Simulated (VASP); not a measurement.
# MgSe (o.eA) (F-43m) in VASP: notebook

MgSe (o.eA) is run at these levels: PBEsol; tasks: single point.

All numbers are computed with VASP 6.6.1; they aren't measurements. Logs are shortened: lines on timing, memory, paths and dates and some standing lists are left out, and cuts for length are marked.

## (1) The cell of the first run

Symmetry: F-43m, No. 216, cubic system. Conventional cell: a = 5.937 Å, b = 5.937 Å, c = 5.937 Å, α = 90.00°, β = 90.00°, γ = 90.00°. Within 3.4 Å of Mg (site symmetry -43m) lie 4 Se at 2.57 Å. Se (site symmetry -43m) has 4 Mg at 2.57 Å within 3.4 Å.

## (2) Single point, PBEsol

The input, INCAR:

```
  PREC = Accurate
  ENCUT = 600
  EDIFF = 1E-6
  ISMEAR = 0
  SIGMA = 0.1
  LREAL = F
  LASPH = T
  NELM = 120
  ALGO = Normal
  ISIF = 2
  LWAVE = F
  LCHARG = F
  GGA = PS
  NBANDS = 16
  GGA_COMPAT = F
```

The input, KPOINTS:

```
Automatic mesh
0
Gamma
  4 4 4
```

The input, POSCAR:

```
MgSe
1.0
    4.1979968241      0.0000000000      0.0000000000
    0.0000000000      4.1979968241      0.0000000000
    0.0000000000      0.0000000000      5.9368641112
Mg Se
2 2
Direct
    0.0000000000      0.0000000000      0.0000000000
    0.5000000000      0.5000000000      0.5000000000
    0.0000000000      0.5000000000      0.2500000000
    0.5000000000      1.0000000000      0.7500000000
```

Potentials or basis: VASP PAW PBE potentials, release 64 (Mg, Se).

Started as:

```console
> cat potpaw_PBE.64/Mg/POTCAR potpaw_PBE.64/Se/POTCAR > POTCAR
> mpirun -np 1 vasp_std > vasp.out
```

OUTCAR:

```text
PREC = Accurate
   ENCUT = 600
   EDIFF = 1E-6
   ISMEAR = 0
   LREAL = F
   LASPH = T
   NELM = 120
   ISIF = 2
   GGA = PS

 ion  position               nearest neighbor table
   1  0.000  0.000  0.000-   3 2.57   4 2.57   3 2.57   4 2.57
   2  0.500  0.500  0.500-   3 2.57   4 2.57   4 2.57   3 2.57
   3  0.000  0.500  0.250-   1 2.57   2 2.57   1 2.57   2 2.57
   4  0.500  0.000  0.750-   1 2.57   2 2.57   2 2.57   1 2.57

  LATTYP: Found a simple tetragonal cell.
 ALAT       =     4.1979968241
 C/A-ratio  =     1.4142135785

  Lattice vectors:

 A1 = (   4.1979968241,   0.0000000000,   0.0000000000)
 A2 = (   0.0000000000,   4.1979968241,   0.0000000000)
 A3 = (   0.0000000000,   0.0000000000,   5.9368641112)

Analysis of symmetry for initial positions (statically):
=====================================================================
 Subroutine PRICEL returns following result:

  LATTYP: Found a face centered cubic cell.
 ALAT       =     5.9368640773

  Lattice vectors:

 A1 = (  -2.0989984121,  -2.0989984121,  -2.9684320556)
 A2 = (   2.0989984120,  -2.0989984120,  -2.9684320556)
 A3 = (   0.0000000000,  -4.1979968241,  -0.0000000000)

   2 primitive cells build up your supercell.

 Routine SETGRP: Setting up the symmetry group for a
 simple tetragonal supercell.

 Subroutine GETGRP returns: Found  8 space group operations
 (whereof  8 operations were pure point group operations)
 out of a pool of 16 trial point group operations.

The static configuration has the point symmetry D_2d.

Analysis of symmetry for dynamics (positions and initial velocities):
=====================================================================
 Subroutine PRICEL returns following result:

  LATTYP: Found a face centered cubic cell.
 ALAT       =     5.9368640773

  Lattice vectors:

 A1 = (  -2.0989984121,  -2.0989984121,  -2.9684320556)
 A2 = (   2.0989984120,  -2.0989984120,  -2.9684320556)
 A3 = (   0.0000000000,  -4.1979968241,  -0.0000000000)

   2 primitive cells build up your supercell.

 Routine SETGRP: Setting up the symmetry group for a
 simple tetragonal supercell.

 Subroutine GETGRP returns: Found  8 space group operations
 (whereof  8 operations were pure point group operations)
 out of a pool of 16 trial point group operations.

The dynamic configuration has the point symmetry D_2d.

 Subroutine INISYM returns: Found  8 space group operations
 (whereof  8 operations are pure point group operations),
 and found     2 'primitive' translations

----------------------------------------------------------------------------------------

                                     Primitive cell

  volume of cell :      52.3132

  direct lattice vectors                    reciprocal lattice vectors
    -2.098998412 -2.098998412 -2.968432056    -0.238208851  0.000000000 -0.168439092
     2.098998412 -2.098998412 -2.968432056     0.238208851  0.000000000 -0.168439092
     0.000000000 -4.197996824 -0.000000000     0.000000000 -0.238208851  0.168439092

  length of vectors
     4.197996848  4.197996848  4.197996824     0.291745067  0.291745067  0.291745067

  position of ions in fractional coordinates (direct lattice)
     0.000000000  0.000000000  0.000000000
     0.750000000  0.750000000  0.750000000

  ion indices of the primitive-cell ions
   primitive index   ion index
                 1           1
                 2           3

----------------------------------------------------------------------------------------

 KPOINTS: Automatic mesh

Automatic generation of k-mesh.
 Grid dimensions read from file:
 generate k-points for:    4    4    4

 Generating k-lattice:

  Cartesian coordinates                     Fractional coordinates (reciprocal lattice)
     0.059552213  0.000000000  0.000000000     0.250000000  0.000000000  0.000000000
     0.000000000  0.059552213  0.000000000     0.000000000  0.250000000  0.000000000
     0.000000000  0.000000000  0.042109773     0.000000000  0.000000000  0.250000000

  Length of vectors
     0.059552213  0.059552213  0.042109773

  Shift w.r.t. Gamma in fractional coordinates (k-lattice)
     0.000000000  0.000000000  0.000000000

 Subroutine IBZKPT returns following result:
 ===========================================

 Found     18 irreducible k-points:

 Following reciprocal coordinates:
            Coordinates               Weight
  0.000000  0.000000  0.000000      1.000000
  0.250000  0.000000  0.000000      4.000000
  0.500000  0.000000  0.000000      2.000000
  0.250000  0.250000  0.000000      4.000000
  0.500000  0.250000  0.000000      4.000000
  0.500000  0.500000  0.000000      1.000000
[... 10 lines left out ...]
  0.500000  0.250000  0.500000      4.000000
  0.500000  0.500000  0.500000      1.000000
   k-points           NKPTS =     18   k-points in BZ     NKDIM =     18   number of bands    NBANDS=     16
   number of dos      NEDOS =    301   number of ions     NIONS =      4
   total plane-waves  NPLWV =  62208
   dimension x,y,z NGX =    36 NGY =   36 NGZ =   48
   dimension x,y,z NGXF=    72 NGYF=   72 NGZF=   96
   ions per type =               2   2
   NGX,Y,Z   is equivalent  to a cutoff of  14.26, 14.26, 13.44 a.u.
   NGXF,Y,Z  is equivalent  to a cutoff of  28.51, 28.51, 26.88 a.u.
 SYSTEM =  unknown system
   PREC   = accura    normal or accurate (medium, high low for compatibility)
   ISTART =      0    job   : 0-new  1-cont  2-samecut
   ICHARG =      2    charge: 1-file 2-atom 10-const
   ISPIN  =      1    spin polarized calculation?
   LNONCOLLINEAR =      F non collinear calculations
   LSORBIT =      F    spin-orbit coupling
   LASPH  =      T    aspherical Exc in radial PAW
   ENCUT  =  600.0 eV  44.10 Ry    6.64 a.u.   8.38  8.38 11.86*2*pi/ulx,y,z
   NELM   =    120;   NELMIN=  2; NELMDL= -5     # of ELM steps
   EDIFF  = 0.1E-05   stopping-criterion for ELM
   LREAL  =      F    real-space projection
   EDIFFG = 0.1E-04   stopping-criterion for IOM
   NSW    =      0    number of steps for IOM
   IBRION =     -1    ionic relax: 0-MD 1-quasi-New 2-CG
   NFREE  =      0    steps in history (QN), initial steepest desc. (CG)
   ISIF   =      2    stress and relaxation
   ISYM   =      2    0-nonsym 1-usesym 2-fastsym
   POTIM  = 0.5000    time-step for ionic-motion
   TEBEG  =    0.0;   TEEND  =   0.0 temperature during run
   PSTRESS=    0.0 pullay stress
   NELECT =      16.0000    total number of electrons
   NUPDOWN=      -1.0000    fix difference up-down
   EMIN   =  10.00;   EMAX   =-10.00  energy-range for DOS
   EFERMI =   0.00;   METHOD = LEGACY
   ISMEAR =     0;   SIGMA  =   0.10  broadening in eV -4-tet -1-fermi 0-gaus
   EFERMI_NEDOS =   21; number of points for ismear=-14 and -15
   IALGO  =     38    algorithm
   IMIX   =      4    mixing-type and parameters
     AMIX     =   0.40;   BMIX     =  1.00
     AMIX_MAG =   1.60;   BMIX_MAG =  1.00
  volume/ion in A,a.u.               =      26.16       176.51
  Fermi-wavevector in a.u.,A,eV,Ry     =   0.875456  1.654372 10.427824  0.766423
  Thomas-Fermi vector in A             =   1.995129
   LORBIT       =      0    0 simple, 1 ext, 2 COOP (PROOUT), +10 PAW based schemes
   GGA     = PS    functional components
   LHFCALC =     F    Hartree Fock is set to
   AEXX    =    0.0000 exact exchange contribution
   IVDW    =     0    specifies the selected vdW correction
   LEPSILON=     F    determine dielectric tensor
   LRPA    =     F    only Hartree local field effects (RPA)
 non-spin polarized calculation
 Gauss-broadening in eV      SIGMA  =   0.10
  energy-cutoff  :      600.00
  volume of cell :      104.63
 maximum number of plane-waves:      3531
 NGX is ok and might be reduce to    36
   NGX = 17   NGY = 17   NGZ = 23

 number of electron      16.0000000 magnetization

 Free energy of the ion-electron system (eV)
  ---------------------------------------------------
  ext. energy  EPLUGINS =         0.00000000
  ---------------------------------------------------
  free energy    TOTEN  =       -15.99640171 eV

  energy without entropy =      -15.99640171  energy(sigma->0) =      -15.99640171

 E-fermi :   1.0675     XC(G=0):  -8.3711

 val. band max:        0.6155926531   @ k =   0.0000   0.0000   0.0000
 cond. band min:       3.1354072671   @ k =   0.0000   0.0000   0.0000
 fundamental gap:      2.5198146140
 Fermi energy:         1.0674722499

 k-point     1 :       0.0000    0.0000    0.0000
  band No.  band energies     occupation
      1     -11.0241      2.00000
      2     -10.2705      2.00000
      3      -2.3641      2.00000
      4      -0.5123      2.00000
      5      -0.5123      2.00000
      6       0.6147      2.00000
[... 8 lines left out ...]
     15      10.8709      0.00000
     16      10.8713      0.00000

 k-point     2 :       0.2500    0.0000    0.0000
  band No.  band energies     occupation
      1     -10.8367      2.00000
      2     -10.2823      2.00000
      3      -2.0552      2.00000
      4      -1.3642      2.00000
      5      -0.8406      2.00000
      6      -0.2805      2.00000
[... 8 lines left out ...]
     15       9.4090      0.00000
     16       9.6380      0.00000

 k-point     3 :       0.5000    0.0000    0.0000
  band No.  band energies     occupation
      1     -10.4683      2.00000
      2     -10.4683      2.00000
      3      -1.9734      2.00000
      4      -1.9734      2.00000
      5      -0.8956      2.00000
      6      -0.8956      2.00000
[... 8 lines left out ...]
     15       8.5235      0.00000
     16       8.5235      0.00000
[... 248 lines left out ...]
 k-point    17 :       0.5000    0.2500    0.5000
  band No.  band energies     occupation
      1     -10.3627      2.00000
      2     -10.3627      2.00000
      3      -2.3131      2.00000
      4      -2.3131      2.00000
      5      -0.8020      2.00000
      6      -0.8020      2.00000
[... 8 lines left out ...]
     15       8.8768      0.00000
     16       8.8768      0.00000

 k-point    18 :       0.5000    0.5000    0.5000
  band No.  band energies     occupation
      1     -10.2643      2.00000
      2     -10.2643      2.00000
      3      -1.8888      2.00000
      4      -1.8888      2.00000
      5      -1.3071      2.00000
      6      -1.3071      2.00000
[... 8 lines left out ...]
     15       8.2115      0.00000
     16       8.2115      0.00000

------------------------ aborting loop because EDIFF is reached ----------------------------------------

  FORCE on cell =-STRESS in cart. coord.  units (eV):
  Direction    XX          YY          ZZ          XY          YZ          ZX
  --------------------------------------------------------------------------------------
  -------------------------------------------------------------------------------------
  Total        0.0708423      0.0708423     -0.0475604      0.0000000      0.0000000     -0.0000000
  in kB        1.0848312      1.0848312     -0.7283075      0.0000000      0.0000000     -0.0000000
  external PRESSURE =       0.4804516 kB  Pullay stress =       0.0000000 kB

 VOLUME and BASIS-vectors are now :
 -----------------------------------------------------------------------------
  energy-cutoff  :      600.00
  volume of cell :      104.63
      direct lattice vectors                 reciprocal lattice vectors
     4.197996824  0.000000000  0.000000000     0.238208851  0.000000000  0.000000000
     0.000000000  4.197996824  0.000000000     0.000000000  0.238208851  0.000000000
     0.000000000  0.000000000  5.936864111     0.000000000  0.000000000  0.168439092

 POSITION                                       TOTAL-FORCE (eV/Angst)
 -----------------------------------------------------------------------------------
      0.00000      0.00000      0.00000        -0.000000      0.000000      0.000000
      2.09900      2.09900      2.96843         0.000000     -0.000000      0.000000
      0.00000      2.09900      1.48422        -0.000000      0.000000      0.000000
      2.09900      0.00000      4.45265        -0.000000     -0.000000      0.000000
 -----------------------------------------------------------------------------------
    total drift:                                0.000000     -0.000000     -0.000000

  FREE ENERGIE OF THE ION-ELECTRON SYSTEM (eV)
  ---------------------------------------------------
  free  energy   TOTEN  =       -15.9964017073 eV

  energy  without entropy=      -15.9964017073  energy(sigma->0) =      -15.99640171
```

Run time: 32 s. Hardware: 1 thread of Intel Xeon 6975P-C, shared host; peak memory 0.26 GiB.

Results:

| Item | Value |
| --- | --- |
| Free energy | -15.9964 eV |
| Pressure | 0.0 GPa |
| Band gap on the k mesh | 2.52 eV |

Caveat: the PAW data sets were made with another functional, which shifts forces and pressure a little. Expect the measured gap to be larger: semilocal functionals such as PBEsol lack the derivative discontinuity.

## (3) Single point, PBEsol

The input, INCAR:

```
SYSTEM = MgSe
PREC = Accurate
ENCUT = 600
EDIFF = 1E-6
ISMEAR = 0
SIGMA = 0.02
LREAL = .FALSE.
LASPH = .TRUE.
NELM = 120
ALGO = Normal
ISIF = 2
LWAVE = .FALSE.
LCHARG = .FALSE.
GGA = PS
NBANDS = 16
GGA_COMPAT = .FALSE.
```

The input, KPOINTS:

```
Automatic mesh
0
G
  6 6 4
  0 0 0
```

POSCAR is that of step 2.

Potentials or basis: VASP PAW PBE potentials, release 64 (Mg, Se).

Started as:

```console
> cat potpaw_PBE.64/Mg/POTCAR potpaw_PBE.64/Se/POTCAR > POTCAR
> mpirun -np 1 vasp_std > vasp.out
```

Wall time 52 s (1 thread of Intel Xeon 6975P-C, shared host); peak memory 0.26 GiB.

The run converged. Its results:

| Quantity | Value |
| --- | --- |
| Free energy | -16.0114 eV |
| Pressure | 0.0 GPa |
| Band gap on the k mesh | 2.52 eV |

Levels at points of the mesh, in eV from the valence-band top:
```tsv
k point	band 4	band 5	band 6	band 7	band 8	band 9	band 10	band 11	band 12	band 13
(0.00, 0.00, 0.00)	-1.13	-1.13	0.00	0.00	0.00	2.52	3.28	4.82	7.07	7.07
(0.50, 0.00, 0.00)	-2.59	-1.51	-1.51	-0.39	-0.39	5.46	5.46	6.24	6.24	7.32
(0.50, 0.50, 0.00)	-2.98	-1.13	-1.13	-1.13	-1.13	3.28	3.28	4.82	4.82	10.64
(0.00, 0.00, 0.50)	-1.92	-0.63	-0.63	-0.63	-0.63	4.49	4.49	5.60	5.60	7.66
(0.50, 0.00, 0.50)	-3.26	-0.37	-0.37	-0.37	-0.37	4.15	4.15	6.86	6.86	6.86
(0.50, 0.50, 0.50)	-2.50	-1.92	-1.92	-1.43	-1.43	5.08	5.08	7.13	7.13	7.46
```

Caveat: the PAW data sets were made with another functional, which shifts forces and pressure a little. Expect the measured gap to be larger: semilocal functionals such as PBEsol lack the derivative discontinuity.

## (4) Single point, PBEsol

The input, INCAR:

```
PREC     = Accurate       # precision mode
ENCUT    = 600            # plane-wave cutoff, eV
EDIFF    = 1E-6           # SCF threshold, eV
ISMEAR   = 0              # smearing method
SIGMA    = 0.02           # smearing width, eV
LREAL    = False          # projectors in reciprocal space
LASPH    = True           # aspherical terms in the spheres
NELM     = 120            # most SCF steps
ALGO     = Normal         # electronic algorithm
ISIF     = 2              # what is computed and relaxed
LWAVE    = False          # write WAVECAR
LCHARG   = True           # write CHGCAR
GGA      = PS             # functional
LELF     = True           # ELF
LVHAR    = True         
NBANDS   = 16             # bands
GGA_COMPAT= False
```

The input, KPOINTS:

```
Automatic mesh
0
Gamma
  6 6 4
```

POSCAR is that of step 3.

Started as:

```console
> cat potpaw_PBE.64/Mg/POTCAR potpaw_PBE.64/Se/POTCAR > POTCAR
> mpirun -np 1 vasp_std > vasp.out
```

Wall time 50 s (1 thread of Intel Xeon 6975P-C, shared host); peak memory 0.26 GiB.

The run converged. Its results:

```
Free energy            : -16.0114 eV
Pressure               : 0.0 GPa
Band gap on the k mesh : 2.52 eV
```

Levels at points of the mesh, in eV from the valence-band top:
| k point | band 6 | band 7 | band 8 | band 9 | band 10 | band 11 |
| --- | --- | --- | --- | --- | --- | --- |
| (0.00, 0.00, 0.00) | 0.00 | 0.00 | 0.00 | 2.52 | 3.28 | 4.82 |
| (0.50, 0.00, 0.00) | -1.51 | -0.39 | -0.39 | 5.46 | 5.46 | 6.24 |
| (0.50, 0.50, 0.00) | -1.13 | -1.13 | -1.13 | 3.28 | 3.28 | 4.82 |
| (0.00, 0.00, 0.50) | -0.63 | -0.63 | -0.63 | 4.49 | 4.49 | 5.60 |
| (0.50, 0.00, 0.50) | -0.37 | -0.37 | -0.37 | 4.15 | 4.15 | 6.86 |
| (0.50, 0.50, 0.50) | -1.92 | -1.43 | -1.43 | 5.08 | 5.08 | 7.13 |

Caveat: the PAW data sets were made with another functional, which shifts forces and pressure a little.
